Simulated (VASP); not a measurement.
# NbSb2 (C2/m) in VASP: single point with LDA

Aim: the single point of NbSb2 with LDA.

Program: VASP 6.6.1. These are calculated values, not measurements. Logs are shortened: lines on timing, memory, paths and dates and some standing lists are left out, and cuts for length are marked.

**1. The cell of the first run**

Symmetry: C2/m, No. 12, monoclinic system. The conventional cell has a = 10.239 Å, b = 3.632 Å, c = 8.333 Å, α = 90.00°, β = 120.07°, γ = 90.00°. Within 3.7 Å of Nb (site symmetry m) lie 8 Sb at 2.84 to 2.97 Å and 3 Nb at 3.24 to 3.63 Å. Sb (site symmetry m) has 9 Sb at 2.71 to 3.78 Å and 3 Nb at 2.84 to 2.85 Å within 3.8 Å. Sb (site symmetry m) has 5 Nb at 2.91 to 2.97 Å and 9 Sb at 3.25 to 3.78 Å within 3.8 Å.

**2. Single point, LDA**

Input file INCAR:

```
PREC = Accurate
ENCUT = 500
EDIFF = 1E-6
ISMEAR = -1
SIGMA = 0.1
LREAL = F
LASPH = T
NELM = 120
ALGO = Normal
ISIF = 2
LWAVE = F
LCHARG = F
NBANDS = 32
GGA_COMPAT = F
```

Input file KPOINTS:

```
regular mesh
0
Gamma
  7 7 4
```

Input file POSCAR:

```
NbSb2
1.0
    5.1195000000     -1.8159500000      0.0000000000
    5.1195000000      1.8159500000      0.0000000000
   -4.1753136200      0.0000000000      7.2114939700
Nb Sb
2 4
Direct
    0.8430000000      0.8430000000      0.3040000000
    0.1570000000      0.1570000000      0.6960000000
    0.1420000000      0.1420000000      0.0270000000
    0.8580000000      0.8580000000      0.9730000000
    0.5960000000      0.5960000000      0.3930000000
    0.4040000000      0.4040000000      0.6070000000
```

Potentials or basis: VASP PAW LDA potentials, release 64 (Nb_sv, Sb).

Run with:

```bash
$ cat potpaw_LDA.64/Nb_sv/POTCAR potpaw_LDA.64/Sb/POTCAR > POTCAR
$ mpirun -np 1 vasp_std > vasp.out
```

OUTCAR:

```text
PREC = Accurate
   ENCUT = 500
   EDIFF = 1E-6
   ISMEAR = -1
   LREAL = F
   LASPH = T
   NELM = 120
   ISIF = 2

 ion  position               nearest neighbor table
   1  0.843  0.843  0.304-   4 2.84   3 2.85   3 2.85   6 2.91   6 2.91   5 2.94   5 2.94   5 2.97

   2  0.157  0.157  0.696-   3 2.84   4 2.85   4 2.85   5 2.91   5 2.91   6 2.94   6 2.94   6 2.97

   3  0.142  0.142  0.027-   4 2.71   2 2.84   1 2.85   1 2.85   4 3.06   4 3.06   6 3.60   6 3.60
                             5 3.78   5 3.78
   4  0.858  0.858  0.973-   3 2.71   1 2.84   2 2.85   2 2.85   3 3.06   3 3.06   5 3.60   5 3.60
                             6 3.78   6 3.78
   5  0.596  0.596  0.393-   2 2.91   2 2.91   1 2.94   1 2.94   1 2.97   6 3.25   6 3.28   6 3.28
                             4 3.60   4 3.60   3 3.78   3 3.78
   6  0.404  0.404  0.607-   1 2.91   1 2.91   2 2.94   2 2.94   2 2.97   5 3.25   5 3.28   5 3.28
                             3 3.60   3 3.60   4 3.78   4 3.78

  LATTYP: Found a base centered monoclinic cell.
 ALAT       =    10.2390000000
 B/A-ratio  =     0.3547123743
 C/A-ratio  =     0.8138490093
 COS(beta)  =    -0.5010576763

  Lattice vectors:

 A1 = (   5.1195000000,  -1.8159500000,   0.0000000000)
 A2 = (   5.1195000000,   1.8159500000,   0.0000000000)
 A3 = (  -4.1753136200,   0.0000000000,   7.2114939700)

Analysis of symmetry for initial positions (statically):
=====================================================================
 Subroutine PRICEL returns:
 Original cell was already a primitive cell.

 Routine SETGRP: Setting up the symmetry group for a
 base centered monoclinic supercell.

 Subroutine GETGRP returns: Found  4 space group operations
 (whereof  4 operations were pure point group operations)
 out of a pool of  4 trial point group operations.

The static configuration has the point symmetry C_2h.

Analysis of symmetry for dynamics (positions and initial velocities):
=====================================================================
 Subroutine PRICEL returns:
 Original cell was already a primitive cell.

 Routine SETGRP: Setting up the symmetry group for a
 base centered monoclinic supercell.

 Subroutine GETGRP returns: Found  4 space group operations
 (whereof  4 operations were pure point group operations)
 out of a pool of  4 trial point group operations.

The dynamic configuration has the point symmetry C_2h.

 Subroutine INISYM returns: Found  4 space group operations
 (whereof  4 operations are pure point group operations),
 and found     1 'primitive' translations

----------------------------------------------------------------------------------------

                                     Primitive cell

  volume of cell :     134.0870

  direct lattice vectors                    reciprocal lattice vectors
     5.119500000 -1.815950000  0.000000000     0.097665788 -0.275337977  0.056546576
     5.119500000  1.815950000  0.000000000     0.097665788  0.275337977  0.056546576
    -4.175313620  0.000000000  7.211493970     0.000000000  0.000000000  0.138667522

  length of vectors
     5.432030436  5.432030436  8.333000006     0.297568686  0.297568686  0.138667522

  position of ions in fractional coordinates (direct lattice)
     0.843000000  0.843000000  0.304000000
     0.157000000  0.157000000  0.696000000
     0.142000000  0.142000000  0.027000000
     0.858000000  0.858000000  0.973000000
     0.596000000  0.596000000  0.393000000
     0.404000000  0.404000000  0.607000000

  ion indices of the primitive-cell ions
   primitive index   ion index
                 1           1
                 2           2
                 3           3
                 4           4
                 5           5
                 6           6

----------------------------------------------------------------------------------------

 KPOINTS: regular mesh

Automatic generation of k-mesh.
 Grid dimensions read from file:
 generate k-points for:    7    7    4

 Generating k-lattice:

  Cartesian coordinates                     Fractional coordinates (reciprocal lattice)
     0.013952255 -0.039333997  0.008078082     0.142857143  0.000000000  0.000000000
     0.013952255  0.039333997  0.008078082     0.000000000  0.142857143  0.000000000
     0.000000000  0.000000000  0.034666881     0.000000000  0.000000000  0.250000000

  Length of vectors
     0.042509812  0.042509812  0.034666881

  Shift w.r.t. Gamma in fractional coordinates (k-lattice)
     0.000000000  0.000000000  0.000000000

 Subroutine IBZKPT returns following result:
 ===========================================

 Found     60 irreducible k-points:

 Following reciprocal coordinates:
            Coordinates               Weight
  0.000000  0.000000  0.000000      1.000000
  0.142857  0.000000 -0.000000      4.000000
  0.285714  0.000000  0.000000      4.000000
  0.428571  0.000000  0.000000      4.000000
  0.142857  0.142857 -0.000000      2.000000
  0.285714  0.142857 -0.000000      4.000000
[... 16 lines left out ...]
 -0.142857 -0.000000  0.250000      4.000000
  0.142857  0.142857  0.250000      2.000000
 [... further k-points ...]
   k-points           NKPTS =     60   k-points in BZ     NKDIM =     60   number of bands    NBANDS=     32
   number of dos      NEDOS =    301   number of ions     NIONS =      6
   total plane-waves  NPLWV = 102400
   dimension x,y,z NGX =    40 NGY =   40 NGZ =   64
   dimension x,y,z NGXF=    80 NGYF=   80 NGZF=  128
   ions per type =               2   4
   NGX,Y,Z   is equivalent  to a cutoff of  12.24, 12.24, 12.77 a.u.
   NGXF,Y,Z  is equivalent  to a cutoff of  24.48, 24.48, 25.54 a.u.
 SYSTEM =  unknown system
   PREC   = accura    normal or accurate (medium, high low for compatibility)
   ISTART =      0    job   : 0-new  1-cont  2-samecut
   ICHARG =      2    charge: 1-file 2-atom 10-const
   ISPIN  =      1    spin polarized calculation?
   LNONCOLLINEAR =      F non collinear calculations
   LSORBIT =      F    spin-orbit coupling
   LASPH  =      T    aspherical Exc in radial PAW
   ENCUT  =  500.0 eV  36.75 Ry    6.06 a.u.   9.90  9.90 15.19*2*pi/ulx,y,z
   NELM   =    120;   NELMIN=  2; NELMDL= -5     # of ELM steps
   EDIFF  = 0.1E-05   stopping-criterion for ELM
   LREAL  =      F    real-space projection
   EDIFFG = 0.1E-04   stopping-criterion for IOM
   NSW    =      0    number of steps for IOM
   IBRION =     -1    ionic relax: 0-MD 1-quasi-New 2-CG
   NFREE  =      0    steps in history (QN), initial steepest desc. (CG)
   ISIF   =      2    stress and relaxation
   ISYM   =      2    0-nonsym 1-usesym 2-fastsym
   POTIM  = 0.5000    time-step for ionic-motion
   TEBEG  =    0.0;   TEEND  =   0.0 temperature during run
   PSTRESS=    0.0 pullay stress
   NELECT =      46.0000    total number of electrons
   NUPDOWN=      -1.0000    fix difference up-down
   EMIN   =  10.00;   EMAX   =-10.00  energy-range for DOS
   EFERMI =   0.00;   METHOD = LEGACY
   ISMEAR =    -1;   SIGMA  =   0.10  broadening in eV -4-tet -1-fermi 0-gaus
   EFERMI_NEDOS =   21; number of points for ismear=-14 and -15
   IALGO  =     38    algorithm
   IMIX   =      4    mixing-type and parameters
     AMIX     =   0.40;   BMIX     =  1.00
     AMIX_MAG =   1.60;   BMIX_MAG =  1.00
  volume/ion in A,a.u.               =      22.35       150.81
  Fermi-wavevector in a.u.,A,eV,Ry     =   1.146037  2.165695 17.869895  1.313400
  Thomas-Fermi vector in A             =   2.282723
   LORBIT       =      0    0 simple, 1 ext, 2 COOP (PROOUT), +10 PAW based schemes
   GGA     = CA    functional components
   LHFCALC =     F    Hartree Fock is set to
   AEXX    =    0.0000 exact exchange contribution
   IVDW    =     0    specifies the selected vdW correction
   LEPSILON=     F    determine dielectric tensor
   LRPA    =     F    only Hartree local field effects (RPA)
 non-spin polarized calculation
  energy-cutoff  :      500.00
  volume of cell :      134.09
 maximum number of plane-waves:      3434
   NGX = 19   NGY = 19   NGZ = 31

 number of electron      46.0000001 magnetization

 Free energy of the ion-electron system (eV)
  ---------------------------------------------------
  ext. energy  EPLUGINS =         0.00000000
  ---------------------------------------------------
  free energy    TOTEN  =       -43.67784259 eV

  energy without entropy =      -43.63639194  energy(sigma->0) =      -43.65711726

 E-fermi :   9.8449     XC(G=0): -11.2367

 val. band max:        9.8427094044   @ k =   0.4286   0.4286   0.5000
 cond. band min:       9.9013140979   @ k =  -0.4286   0.4286   0.0000
 fundamental gap:      0.0586046935
 Fermi energy:         9.8448536917

 k-point     1 :       0.0000    0.0000    0.0000
  band No.  band energies     occupation
      1     -44.8250      2.00000
      2     -44.8118      2.00000
      3     -21.1455      2.00000
      4     -21.1156      2.00000
      5     -21.0933      2.00000
      6     -21.0516      2.00000
[... 24 lines left out ...]
     31      13.9390      0.00000
     32      14.3224      0.00000

 k-point     2 :       0.1429    0.0000   -0.0000
  band No.  band energies     occupation
      1     -44.8238      2.00000
      2     -44.8108      2.00000
      3     -21.1407      2.00000
      4     -21.1142      2.00000
      5     -21.0908      2.00000
      6     -21.0728      2.00000
[... 24 lines left out ...]
     31      13.4728      0.00000
     32      13.9647      0.00000

 k-point     3 :       0.2857    0.0000    0.0000
  band No.  band energies     occupation
      1     -44.8212      2.00000
      2     -44.8085      2.00000
      3     -21.1300      2.00000
      4     -21.1202      2.00000
      5     -21.1109      2.00000
      6     -21.0982      2.00000
[... 24 lines left out ...]
     31      13.5970      0.00000
     32      14.1931      0.00000

 k-point     4 :       0.4286    0.0000    0.0000
  band No.  band energies     occupation
      1     -44.8191      2.00000
      2     -44.8066      2.00000
      3     -21.1580      2.00000
      4     -21.1326      2.00000
      5     -21.1205      2.00000
      6     -21.1087      2.00000
[... 24 lines left out ...]
     31      13.2044      0.00000
     32      14.2711      0.00000

 k-point     5 :       0.1429    0.1429   -0.0000
  band No.  band energies     occupation
      1     -44.8249      2.00000
      2     -44.8119      2.00000
      3     -21.1439      2.00000
      4     -21.1176      2.00000
      5     -21.0929      2.00000
      6     -21.0520      2.00000
[... 584 lines left out ...]
     31      13.6368      0.00000
     32      14.1636      0.00000

 k-point    22 :      -0.2857   -0.0000    0.2500
  band No.  band energies     occupation
      1     -44.8212      2.00000
      2     -44.8084      2.00000
      3     -21.1302      2.00000
      4     -21.1206      2.00000
      5     -21.1107      2.00000
      6     -21.0982      2.00000
[... 24 lines left out ...]
     31      13.6692      0.00000
     32      14.1659      0.00000

 k-point    23 :      -0.1429   -0.0000    0.2500
  band No.  band energies     occupation
      1     -44.8237      2.00000
      2     -44.8108      2.00000
      3     -21.1387      2.00000
      4     -21.1151      2.00000
      5     -21.0909      2.00000
      6     -21.0730      2.00000
[... 24 lines left out ...]
     31      13.5332      0.00000
     32      13.9649      0.00000

 k-point    24 :       0.1429    0.1429    0.2500
  band No.  band energies     occupation
      1     -44.8247      2.00000
      2     -44.8121      2.00000
      3     -21.1368      2.00000
      4     -21.1208      2.00000
      5     -21.0930      2.00000
      6     -21.0528      2.00000
[... 24 lines left out ...]
     31      14.1676      0.00000
     32      14.2079      0.00000

 [... further k-points ...]

------------------------ aborting loop because EDIFF is reached ----------------------------------------

  FORCE on cell =-STRESS in cart. coord.  units (eV):
  Direction    XX          YY          ZZ          XY          YZ          ZX
  --------------------------------------------------------------------------------------
  -------------------------------------------------------------------------------------
  Total       -1.3136304     -3.0537994     -2.1431308      0.0000000      0.0000000     -0.5991508
  in kB      -15.6962931    -36.4892063    -25.6078192      0.0000000      0.0000000     -7.1591267
  external PRESSURE =     -25.9311062 kB  Pullay stress =       0.0000000 kB

 VOLUME and BASIS-vectors are now :
 -----------------------------------------------------------------------------
  energy-cutoff  :      500.00
  volume of cell :      134.09
      direct lattice vectors                 reciprocal lattice vectors
     5.119500000 -1.815950000  0.000000000     0.097665788 -0.275337977  0.056546576
     5.119500000  1.815950000  0.000000000     0.097665788  0.275337977  0.056546576
    -4.175313620  0.000000000  7.211493970     0.000000000  0.000000000  0.138667522

 POSITION                                       TOTAL-FORCE (eV/Angst)
 -----------------------------------------------------------------------------------
      7.36218      0.00000      2.19229         0.210866      0.000000      0.431882
     -1.29850      0.00000      5.01920        -0.210866      0.000000     -0.431882
      1.34120      0.00000      0.19471         0.630320      0.000000      0.518347
      4.72248      0.00000      7.01678        -0.630320      0.000000     -0.518347
      4.46155      0.00000      2.83412        -0.095131      0.000000     -0.138069
      1.60214      0.00000      4.37738         0.095131      0.000000      0.138069
 -----------------------------------------------------------------------------------
    total drift:                                0.000000      0.000000      0.000000

  FREE ENERGIE OF THE ION-ELECTRON SYSTEM (eV)
  ---------------------------------------------------
  free  energy   TOTEN  =       -43.6778425894 eV

  energy  without entropy=      -43.6363919397  energy(sigma->0) =      -43.65711726
```

It took 9.6 min on 1 thread of Intel Xeon 8259CL, shared host; peak memory 0.37 GiB.

What came out:

* Free energy: -43.6778 eV
* Pressure: -2.6 GPa
* Largest force: 0.816 eV/Å
* Band gap on the k mesh: zero (bands 23 and 24 overlap by 0.12 eV)

Forces on the atoms (eV/Å):
```
Nb   0.211  0.000  0.432
Nb  -0.211  0.000 -0.432
Sb   0.630  0.000  0.518
Sb  -0.630  0.000 -0.518
Sb  -0.095  0.000 -0.138
Sb   0.095  0.000  0.138
```

Levels at points of the mesh, in eV from the Fermi level:
```
           k point  band 20  band 21  band 22  band 23  band 24  band 25  band 26  band 27
(0.00, 0.00, 0.00)    -1.46    -0.90    -0.67    -0.26     0.49     1.30     2.28     2.29
(0.00, 0.00, 0.50)    -1.45    -1.04    -0.64    -0.13     0.10     1.78     1.85     1.96
```

Caveat: spin-orbit coupling is left out, which moves the levels of the heavy elements.

The gap in the log of VASP goes by the Fermi energy; the results here count the filled bands.